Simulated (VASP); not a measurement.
# TiAl3 (I4mm) in VASP: single point with r2SCAN

Aim: the single point of TiAl3 with r2SCAN.

All numbers are computed with VASP 6.6.1; they aren't measurements. Logs are shortened: lines on timing, memory, paths and dates and some standing lists are left out, and cuts for length are marked.

## (1) The cell of the first run

It takes space group I4mm (No. 107, tetragonal). Conventional cell: a = 3.824 Å, b = 3.824 Å, c = 8.564 Å, α = 90.00°, β = 90.00°, γ = 90.00°. Ti (site symmetry 4mm) has 12 Al at 2.70 to 2.87 Å within 3.6 Å. Al (site symmetry 4mm) has 4 Ti at 2.70 Å and 8 Al at 2.83 to 2.91 Å within 3.6 Å. Within 3.6 Å of Al (site symmetry 2mm) lie 8 Al at 2.70 to 2.91 Å and 4 Ti at 2.87 Å.

## (2) Single point, r2SCAN (atom 2 (Al) moved -0.050 Å along Cartesian [0 0 1])

POSCAR

```
TiAl3
1.0
   -1.9120003552      1.9120003552      4.2819150380
    1.9120003552     -1.9120003552      4.2819150380
    1.9120003552      1.9120003552     -4.2819150380
Ti Al
1 3
Direct
    0.0000000000      0.0000000000      0.0000000000
    0.4941614909      0.4941614909      0.0000000000
    0.7500000000      0.2500000000      0.5000000000
    0.2500000000      0.7500000000      0.5000000000
```

INCAR.step1

```
  PREC = Accurate
  ENCUT = 520
  ISMEAR = 0
  SIGMA = 0.15
  LREAL = F
  LASPH = T
  NELM = 60
  NBANDS = 18
  GGA = PE
  ALGO = Normal
  EDIFF = 1E-4
  LWAVE = T
  LCHARG = F
```

INCAR.step2

```
  PREC = Accurate
  ENCUT = 520
  EDIFF = 1E-7
  ISMEAR = 0
  SIGMA = 0.15
  LREAL = F
  LASPH = T
  NELM = 60
  ALGO = Normal
  ISIF = 2
  LWAVE = F
  LCHARG = F
  METAGGA = R2SCAN
  LMIXTAU = T
  NBANDS = 18
  ISTART = 1
```

KPOINTS

```
Automatic mesh
0
Gamma
  18 18 18
```

Potentials or basis: VASP PAW PBE potentials, release 64 (Ti_sv, Al).

On the command line:

```bash
$ cat potpaw_PBE.64/Ti_sv/POTCAR potpaw_PBE.64/Al/POTCAR > POTCAR
$ cp INCAR.step1 INCAR
$ mpirun -np 1 vasp_std > vasp.out
$ cp INCAR.step2 INCAR
$ mpirun -np 1 vasp_std > vasp.out
```

OUTCAR:

```text
PREC = Accurate
   ENCUT = 520
   EDIFF = 1E-7
   ISMEAR = 0
   LREAL = F
   LASPH = T
   NELM = 60
   ISIF = 2
   METAGGA = R2SCAN
   ISTART = 1

 ion  position               nearest neighbor table
   1  0.000  0.000  0.000-   2 2.70   2 2.70   2 2.70   2 2.70   4 2.87   3 2.87   4 2.87   4 2.87
                             3 2.87   3 2.87   4 2.87   3 2.87
   2  0.494  0.494  0.000-   1 2.70   1 2.70   1 2.70   1 2.70   4 2.83   3 2.83   4 2.83   3 2.83
                             3 2.91   4 2.91   3 2.91   4 2.91
   3  0.750  0.250  0.500-   4 2.70   4 2.70   4 2.70   4 2.70   2 2.83   2 2.83   1 2.87   1 2.87
                             1 2.87   1 2.87   2 2.91   2 2.91
   4  0.250  0.750  0.500-   3 2.70   3 2.70   3 2.70   3 2.70   2 2.83   2 2.83   1 2.87   1 2.87
                             1 2.87   1 2.87   2 2.91   2 2.91

  LATTYP: Found a body centered tetragonal cell.
 ALAT       =     3.8240007104
 C/A-ratio  =     2.2394948967

  Lattice vectors:

 A1 = (  -1.9120003552,   1.9120003552,   4.2819150380)
 A2 = (   1.9120003552,  -1.9120003552,   4.2819150380)
 A3 = (   1.9120003552,   1.9120003552,  -4.2819150380)

Analysis of symmetry for initial positions (statically):
=====================================================================
 Subroutine PRICEL returns:
 Original cell was already a primitive cell.

 Routine SETGRP: Setting up the symmetry group for a
 body centered tetragonal supercell.

 Subroutine GETGRP returns: Found  8 space group operations
 (whereof  8 operations were pure point group operations)
 out of a pool of 16 trial point group operations.

The static configuration has the point symmetry C_4v.

Analysis of symmetry for dynamics (positions and initial velocities):
=====================================================================
 Subroutine PRICEL returns:
 Original cell was already a primitive cell.

 Routine SETGRP: Setting up the symmetry group for a
 body centered tetragonal supercell.

 Subroutine GETGRP returns: Found  8 space group operations
 (whereof  8 operations were pure point group operations)
 out of a pool of 16 trial point group operations.

The dynamic configuration has the point symmetry C_4v.

 Subroutine INISYM returns: Found  8 space group operations
 (whereof  8 operations are pure point group operations),
 and found     1 'primitive' translations

----------------------------------------------------------------------------------------

                                     Primitive cell

  volume of cell :      62.6144

  direct lattice vectors                    reciprocal lattice vectors
    -1.912000355  1.912000355  4.281915038     0.000000000  0.261506228  0.116770182
     1.912000355 -1.912000355  4.281915038     0.261506228  0.000000000  0.116770182
     1.912000355  1.912000355 -4.281915038     0.261506228  0.261506228  0.000000000

  length of vectors
     5.064216337  5.064216337  5.064216337     0.286392707  0.286392707  0.369825654

  position of ions in fractional coordinates (direct lattice)
     0.000000000  0.000000000  0.000000000
     0.494161491  0.494161491  0.000000000
     0.750000000  0.250000000  0.500000000
     0.250000000  0.750000000  0.500000000

  ion indices of the primitive-cell ions
   primitive index   ion index
                 1           1
                 2           2
                 3           3
                 4           4

----------------------------------------------------------------------------------------

 KPOINTS: Automatic mesh

Automatic generation of k-mesh.
 Grid dimensions read from file:
 generate k-points for:   18   18   18

 Generating k-lattice:

  Cartesian coordinates                     Fractional coordinates (reciprocal lattice)
     0.000000000  0.014528124  0.006487232     0.055555556 -0.000000000  0.000000000
     0.014528124  0.000000000  0.006487232    -0.000000000  0.055555556  0.000000000
     0.014528124  0.014528124  0.000000000     0.000000000  0.000000000  0.055555556

  Length of vectors
     0.015910706  0.015910706  0.020545870

  Shift w.r.t. Gamma in fractional coordinates (k-lattice)
     0.000000000  0.000000000  0.000000000

 Subroutine IBZKPT returns following result:
 ===========================================

 Found    480 irreducible k-points:

 Following reciprocal coordinates:
            Coordinates               Weight
  0.000000  0.000000  0.000000      1.000000
  0.055556  0.000000  0.000000      8.000000
  0.111111  0.000000  0.000000      8.000000
  0.166667  0.000000  0.000000      8.000000
  0.222222  0.000000 -0.000000      8.000000
  0.277778  0.000000 -0.000000      8.000000
[... 16 lines left out ...]
 -0.277778  0.055556 -0.000000     16.000000
 -0.222222  0.055556  0.000000     16.000000
 [... further k-points ...]
   k-points           NKPTS =    480   k-points in BZ     NKDIM =    480   number of bands    NBANDS=     18
   number of dos      NEDOS =    301   number of ions     NIONS =      4
   total plane-waves  NPLWV =  64000
   dimension x,y,z NGX =    40 NGY =   40 NGZ =   40
   dimension x,y,z NGXF=    80 NGYF=   80 NGZF=   80
   ions per type =               1   3
   NGX,Y,Z   is equivalent  to a cutoff of  13.13, 13.13, 13.13 a.u.
   NGXF,Y,Z  is equivalent  to a cutoff of  26.26, 26.26, 26.26 a.u.
 SYSTEM =  unknown system
   PREC   = accura    normal or accurate (medium, high low for compatibility)
   ISTART =      1    job   : 0-new  1-cont  2-samecut
   ICHARG =      0    charge: 1-file 2-atom 10-const
   ISPIN  =      1    spin polarized calculation?
   LNONCOLLINEAR =      F non collinear calculations
   LSORBIT =      F    spin-orbit coupling
   LASPH  =      T    aspherical Exc in radial PAW
   ENCUT  =  520.0 eV  38.22 Ry    6.18 a.u.   9.42  9.42  9.42*2*pi/ulx,y,z
   NELM   =     60;   NELMIN=  2; NELMDL=  0     # of ELM steps
   EDIFF  = 0.1E-06   stopping-criterion for ELM
   LREAL  =      F    real-space projection
   EDIFFG = 0.1E-05   stopping-criterion for IOM
   NSW    =      0    number of steps for IOM
   IBRION =     -1    ionic relax: 0-MD 1-quasi-New 2-CG
   NFREE  =      0    steps in history (QN), initial steepest desc. (CG)
   ISIF   =      2    stress and relaxation
   ISYM   =      2    0-nonsym 1-usesym 2-fastsym
   POTIM  = 0.5000    time-step for ionic-motion
   TEBEG  =    0.0;   TEEND  =   0.0 temperature during run
   PSTRESS=    0.0 pullay stress
   NELECT =      21.0000    total number of electrons
   NUPDOWN=      -1.0000    fix difference up-down
   EMIN   =  10.00;   EMAX   =-10.00  energy-range for DOS
   EFERMI =   0.00;   METHOD = LEGACY
   ISMEAR =     0;   SIGMA  =   0.15  broadening in eV -4-tet -1-fermi 0-gaus
   EFERMI_NEDOS =   21; number of points for ismear=-14 and -15
   IALGO  =     38    algorithm
   IMIX   =      4    mixing-type and parameters
     AMIX     =   0.40;   BMIX     =  1.00
     AMIX_MAG =   1.60;   BMIX_MAG =  1.00
  volume/ion in A,a.u.               =      15.65       105.64
  Fermi-wavevector in a.u.,A,eV,Ry     =   1.137426  2.149424 17.602383  1.293739
  Thomas-Fermi vector in A             =   2.274131
   LORBIT       =      0    0 simple, 1 ext, 2 COOP (PROOUT), +10 PAW based schemes
   METAGGA = R2SCAN    functional components
   LHFCALC =     F    Hartree Fock is set to
   AEXX    =    0.0000 exact exchange contribution
   IVDW    =     0    specifies the selected vdW correction
   LEPSILON=     F    determine dielectric tensor
   LRPA    =     F    only Hartree local field effects (RPA)
 non-spin polarized calculation
 Gauss-broadening in eV      SIGMA  =   0.15
  energy-cutoff  :      520.00
  volume of cell :       62.61
 maximum number of plane-waves:      1703
 NGX is ok and might be reduce to    40

 number of electron      20.9999999 magnetization

 Free energy of the ion-electron system (eV)
  ---------------------------------------------------
  ext. energy  EPLUGINS =         0.00000000
  ---------------------------------------------------
  free energy    TOTEN  =       -34.91048090 eV

  energy without entropy =      -34.89250050  energy(sigma->0) =      -34.90149070

 E-fermi :   8.3571     XC(G=0): -11.5519

 val. band max:        8.3544139770   @ k =  -0.3889  -0.4444   0.2222
 cond. band min:       8.3578694331   @ k =  -0.4444   0.4444   0.2222
 fundamental gap:      0.0034554561
 Fermi energy:         8.3571000407

 k-point     1 :       0.0000    0.0000    0.0000
  band No.  band energies     occupation
      1     -50.4579      2.00000
      2     -25.7294      2.00000
      3     -25.7293      2.00000
      4     -25.6589      2.00000
      5      -2.3915      2.00000
      6       5.3820      2.00000
[... 10 lines left out ...]
     17      12.4219      0.00000
     18      12.4413      0.00000

 k-point     2 :       0.0556    0.0000    0.0000
  band No.  band energies     occupation
      1     -50.4578      2.00000
      2     -25.7303      2.00000
      3     -25.7293      2.00000
      4     -25.6588      2.00000
      5      -2.3507      2.00000
      6       5.0699      2.00000
[... 10 lines left out ...]
     17      12.4475      0.00000
     18      12.6672      0.00000

 k-point     3 :       0.1111    0.0000    0.0000
  band No.  band energies     occupation
      1     -50.4577      2.00000
      2     -25.7329      2.00000
      3     -25.7291      2.00000
      4     -25.6587      2.00000
      5      -2.2286      2.00000
      6       4.7405      2.00000
[... 10 lines left out ...]
     17      12.4859      0.00000
     18      13.2644      0.00000

 k-point     4 :       0.1667    0.0000    0.0000
  band No.  band energies     occupation
      1     -50.4575      2.00000
      2     -25.7369      2.00000
      3     -25.7288      2.00000
      4     -25.6585      2.00000
      5      -2.0263      2.00000
      6       4.4119      2.00000
[... 375 lines left out ...]
      4     -25.6577      2.00000
      5      -0.9974      2.00000
      6       2.9753      2.00000
[... 10 lines left out ...]
     17      13.4028      0.00000
     18      13.8005      0.00000

 k-point    23 :      -0.2778    0.0556   -0.0000
  band No.  band energies     occupation
      1     -50.4570      2.00000
      2     -25.7471      2.00000
      3     -25.7290      2.00000
      4     -25.6579      2.00000
      5      -1.4140      2.00000
      6       3.6633      2.00000
[... 10 lines left out ...]
     17      13.0132      0.00000
     18      13.8436      0.00000

 k-point    24 :      -0.2222    0.0556    0.0000
  band No.  band energies     occupation
      1     -50.4572      2.00000
      2     -25.7418      2.00000
      3     -25.7294      2.00000
      4     -25.6581      2.00000
      5      -1.7579      2.00000
      6       4.2616      2.00000
[... 10 lines left out ...]
     17      12.9516      0.00000
     18      14.1316      0.00000

 [... further k-points ...]

------------------------ aborting loop because EDIFF is reached ----------------------------------------

  FORCE on cell =-STRESS in cart. coord.  units (eV):
  Direction    XX          YY          ZZ          XY          YZ          ZX
  --------------------------------------------------------------------------------------
  -------------------------------------------------------------------------------------
  Total       -0.0245371     -0.0245371     -0.0448183      0.0000000     -0.0000000      0.0000000
  in kB       -0.6278565     -0.6278565     -1.1468117      0.0000000     -0.0000000      0.0000000
  external PRESSURE =      -0.8008415 kB  Pullay stress =       0.0000000 kB

 VOLUME and BASIS-vectors are now :
 -----------------------------------------------------------------------------
  energy-cutoff  :      520.00
  volume of cell :       62.61
      direct lattice vectors                 reciprocal lattice vectors
    -1.912000355  1.912000355  4.281915038     0.000000000  0.261506228  0.116770182
     1.912000355 -1.912000355  4.281915038     0.261506228  0.000000000  0.116770182
     1.912000355  1.912000355 -4.281915038     0.261506228  0.261506228  0.000000000

 POSITION                                       TOTAL-FORCE (eV/Angst)
 -----------------------------------------------------------------------------------
      0.00000      0.00000      0.00000         0.000000      0.000000      0.011458
      0.00000      0.00000      4.23192        -0.000000     -0.000000      0.208651
      0.00000      1.91200      2.14096         0.000000     -0.000000     -0.110054
      1.91200      0.00000      2.14096        -0.000000      0.000000     -0.110054
 -----------------------------------------------------------------------------------
    total drift:                               -0.000000     -0.000000     -0.000056

  FREE ENERGIE OF THE ION-ELECTRON SYSTEM (eV)
  ---------------------------------------------------
  free  energy   TOTEN  =       -34.9104809046 eV

  energy  without entropy=      -34.8925005003  energy(sigma->0) =      -34.90149070
```

It took 88 min on 1 thread of Intel Xeon 8259CL, shared host; peak memory 0.65 GiB.

Results:

| Item | Value |
| --- | --- |
| Free energy | -34.9105 eV |
| Pressure | -0.1 GPa |
| Largest force | 0.209 eV/Å |
| Band gap on the k mesh | zero (an odd number of electrons rules out a gap without spin polarisation) |

Forces in eV/Å, atoms in the order of the input:
```
Ti   0.000  0.000  0.011
Al   0.000  0.000  0.209
Al   0.000  0.000 -0.110
Al   0.000  0.000 -0.110
```

Levels at points of the mesh, in eV from the Fermi level:
```
           k point  band 7  band 8  band 9  band 10  band 11  band 12  band 13  band 14  band 15  band 16
(0.00, 0.00, 0.00)   -2.89   -1.47   -1.33    -1.33     0.86     1.75     1.75     2.17     2.86     4.06
(0.50, 0.00, 0.00)   -3.89   -3.15   -1.16    -0.27     0.56     2.06     2.15     2.90     3.31     4.73
(0.50, 0.50, 0.00)   -4.58   -4.13   -3.02    -2.35    -1.06     1.94     2.24     2.76     2.99     3.46
(0.50, 0.50, 0.50)   -2.06   -1.06   -1.06    -0.28     0.78     0.78     0.99     3.21     5.26     6.46
```

Caveat: the cell differs from its parent crystal (atom 2 (Al) moved -0.050 Å along Cartesian [0 0 1]); the PAW data sets were made with another functional, which shifts forces and pressure a little.
